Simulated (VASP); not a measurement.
Write the native input for VASP 6.6.1 that does the following.

- Task: single point
- Functional: PBE
- Dispersion: D3(BJ)
- Potentials or basis: VASP PAW PBE potentials, release 64 (Te, Mo_sv)
- Cutoff: 500 eV
- k mesh: 12 × 12 × 2, shifted
- Occupations: methfessel-paxton, width 0.02 eV
- Spin: no spin polarisation
- Dipole correction: no
- Further INCAR settings: ALGO = Normal; EDIFF = 1e-06; NBANDS = 35; ISYM = -1

The structure of Te2Mo lies in POSCAR:

```
Te2Mo
1.0
    3.4960207402      0.0000000000      0.0000000000
   -1.7480103701      3.0276427731      0.0000000000
    0.0000000000      0.0000000000     13.7073544775
Te Mo
4 2
Direct
    0.3333333333      0.6666666667      0.3825816704
    0.6666666667      0.3333333333      0.6174183296
    0.6666666667      0.3333333333      0.8825816704
    0.3333333333      0.6666666667      0.1174183296
    0.3333333333      0.6666666667      0.7500000000
    0.6666666667      0.3333333333      0.2500000000
```

One way to write it, as run:

INCAR

```
SYSTEM = Te2Mo
PREC = Accurate
ENCUT = 500
EDIFF = 1E-6
ISMEAR = 1
SIGMA = 0.02
LREAL = .False.
LASPH = .True.
NELM = 120
ALGO = Normal
ISIF = 2
LWAVE = .False.
LCHARG = .False.
GGA = PE
IVDW = 12
ISYM = -1
NBANDS = 35
GGA_COMPAT = .False.
KPAR = 1
```

KPOINTS

```
explicit points
144
Reciprocal
  0.04166667   0.04166667   0.25000000 2
  0.04166667   0.04166667   0.75000000 2
  0.04166667   0.12500000   0.25000000 2
  0.04166667   0.12500000   0.75000000 2
  0.04166667   0.20833333   0.25000000 2
  0.04166667   0.20833333   0.75000000 2
  0.04166667   0.29166667   0.25000000 2
  0.04166667   0.29166667   0.75000000 2
  0.04166667   0.37500000   0.25000000 2
  0.04166667   0.37500000   0.75000000 2
  0.04166667   0.45833333   0.25000000 2
  0.04166667   0.45833333   0.75000000 2
  0.04166667   0.54166667   0.25000000 2
  0.04166667   0.54166667   0.75000000 2
  0.04166667   0.62500000   0.25000000 2
  0.04166667   0.62500000   0.75000000 2
  0.04166667   0.70833333   0.25000000 2
  0.04166667   0.70833333   0.75000000 2
  0.04166667   0.79166667   0.25000000 2
  0.04166667   0.79166667   0.75000000 2
  0.04166667   0.87500000   0.25000000 2
  0.04166667   0.87500000   0.75000000 2
  0.04166667   0.95833333   0.25000000 2
  0.04166667   0.95833333   0.75000000 2
  0.12500000   0.04166667   0.25000000 2
  0.12500000   0.04166667   0.75000000 2
  0.12500000   0.12500000   0.25000000 2
  0.12500000   0.12500000   0.75000000 2
  0.12500000   0.20833333   0.25000000 2
  0.12500000   0.20833333   0.75000000 2
  0.12500000   0.29166667   0.25000000 2
  0.12500000   0.29166667   0.75000000 2
  0.12500000   0.37500000   0.25000000 2
  0.12500000   0.37500000   0.75000000 2
  0.12500000   0.45833333   0.25000000 2
  0.12500000   0.45833333   0.75000000 2
  0.12500000   0.54166667   0.25000000 2
  0.12500000   0.54166667   0.75000000 2
  0.12500000   0.62500000   0.25000000 2
  0.12500000   0.62500000   0.75000000 2
  0.12500000   0.70833333   0.25000000 2
  0.12500000   0.70833333   0.75000000 2
  0.12500000   0.79166667   0.25000000 2
  0.12500000   0.79166667   0.75000000 2
  0.12500000   0.87500000   0.25000000 2
  0.12500000   0.87500000   0.75000000 2
  0.12500000   0.95833333   0.25000000 2
  0.12500000   0.95833333   0.75000000 2
  0.20833333   0.04166667   0.25000000 2
  0.20833333   0.04166667   0.75000000 2
  0.20833333   0.12500000   0.25000000 2
  0.20833333   0.12500000   0.75000000 2
  0.20833333   0.20833333   0.25000000 2
  0.20833333   0.20833333   0.75000000 2
  0.20833333   0.29166667   0.25000000 2
  0.20833333   0.29166667   0.75000000 2
  0.20833333   0.37500000   0.25000000 2
  0.20833333   0.37500000   0.75000000 2
  0.20833333   0.45833333   0.25000000 2
  0.20833333   0.45833333   0.75000000 2
  0.20833333   0.54166667   0.25000000 2
  0.20833333   0.54166667   0.75000000 2
  0.20833333   0.62500000   0.25000000 2
  0.20833333   0.62500000   0.75000000 2
  0.20833333   0.70833333   0.25000000 2
  0.20833333   0.70833333   0.75000000 2
  0.20833333   0.79166667   0.25000000 2
  0.20833333   0.79166667   0.75000000 2
  0.20833333   0.87500000   0.25000000 2
  0.20833333   0.87500000   0.75000000 2
  0.20833333   0.95833333   0.25000000 2
  0.20833333   0.95833333   0.75000000 2
  0.29166667   0.04166667   0.25000000 2
  0.29166667   0.04166667   0.75000000 2
  0.29166667   0.12500000   0.25000000 2
  0.29166667   0.12500000   0.75000000 2
  0.29166667   0.20833333   0.25000000 2
  0.29166667   0.20833333   0.75000000 2
  0.29166667   0.29166667   0.25000000 2
  0.29166667   0.29166667   0.75000000 2
  0.29166667   0.37500000   0.25000000 2
  0.29166667   0.37500000   0.75000000 2
  0.29166667   0.45833333   0.25000000 2
  0.29166667   0.45833333   0.75000000 2
  0.29166667   0.54166667   0.25000000 2
  0.29166667   0.54166667   0.75000000 2
  0.29166667   0.62500000   0.25000000 2
  0.29166667   0.62500000   0.75000000 2
  0.29166667   0.70833333   0.25000000 2
  0.29166667   0.70833333   0.75000000 2
  0.29166667   0.79166667   0.25000000 2
  0.29166667   0.79166667   0.75000000 2
  0.29166667   0.87500000   0.25000000 2
  0.29166667   0.87500000   0.75000000 2
  0.29166667   0.95833333   0.25000000 2
  0.29166667   0.95833333   0.75000000 2
  0.37500000   0.04166667   0.25000000 2
  0.37500000   0.04166667   0.75000000 2
  0.37500000   0.12500000   0.25000000 2
  0.37500000   0.12500000   0.75000000 2
  0.37500000   0.20833333   0.25000000 2
  0.37500000   0.20833333   0.75000000 2
  0.37500000   0.29166667   0.25000000 2
  0.37500000   0.29166667   0.75000000 2
  0.37500000   0.37500000   0.25000000 2
  0.37500000   0.37500000   0.75000000 2
  0.37500000   0.45833333   0.25000000 2
  0.37500000   0.45833333   0.75000000 2
  0.37500000   0.54166667   0.25000000 2
  0.37500000   0.54166667   0.75000000 2
  0.37500000   0.62500000   0.25000000 2
  0.37500000   0.62500000   0.75000000 2
  0.37500000   0.70833333   0.25000000 2
  0.37500000   0.70833333   0.75000000 2
  0.37500000   0.79166667   0.25000000 2
  0.37500000   0.79166667   0.75000000 2
  0.37500000   0.87500000   0.25000000 2
  0.37500000   0.87500000   0.75000000 2
  0.37500000   0.95833333   0.25000000 2
  0.37500000   0.95833333   0.75000000 2
  0.45833333   0.04166667   0.25000000 2
  0.45833333   0.04166667   0.75000000 2
  0.45833333   0.12500000   0.25000000 2
  0.45833333   0.12500000   0.75000000 2
  0.45833333   0.20833333   0.25000000 2
  0.45833333   0.20833333   0.75000000 2
  0.45833333   0.29166667   0.25000000 2
  0.45833333   0.29166667   0.75000000 2
  0.45833333   0.37500000   0.25000000 2
  0.45833333   0.37500000   0.75000000 2
  0.45833333   0.45833333   0.25000000 2
  0.45833333   0.45833333   0.75000000 2
  0.45833333   0.54166667   0.25000000 2
  0.45833333   0.54166667   0.75000000 2
  0.45833333   0.62500000   0.25000000 2
  0.45833333   0.62500000   0.75000000 2
  0.45833333   0.70833333   0.25000000 2
  0.45833333   0.70833333   0.75000000 2
  0.45833333   0.79166667   0.25000000 2
  0.45833333   0.79166667   0.75000000 2
  0.45833333   0.87500000   0.25000000 2
  0.45833333   0.87500000   0.75000000 2
  0.45833333   0.95833333   0.25000000 2
  0.45833333   0.95833333   0.75000000 2
```

Potentials or basis: VASP PAW PBE potentials, release 64 (Te, Mo_sv).

Command:

```sh
$ cat potpaw_PBE.64/Te/POTCAR potpaw_PBE.64/Mo_sv/POTCAR > POTCAR
$ mpirun -np 4 vasp_std > vasp.out
```

Results of the run:

```json
{
 "Pressure": "0.0 GPa",
 "Largest force": "0.020 eV/Å",
 "Band gap on the k mesh": "0.75 eV (least direct gap 1.20 eV)",
 "Dispersion energy per atom": "-0.554 eV"
}
```

Caveat: semilocal functionals underestimate gaps, and a narrow one can read as zero; spin-orbit coupling is left out, which moves the levels of the heavy elements; a shifted mesh leaves out Γ, where band edges can lie.

Run time: 2.3 min on 4 MPI ranks on Intel(R) Xeon(R) Platinum 8488C (Sapphire Rapids), with other jobs on the host, peak memory 0.37 GiB a rank.
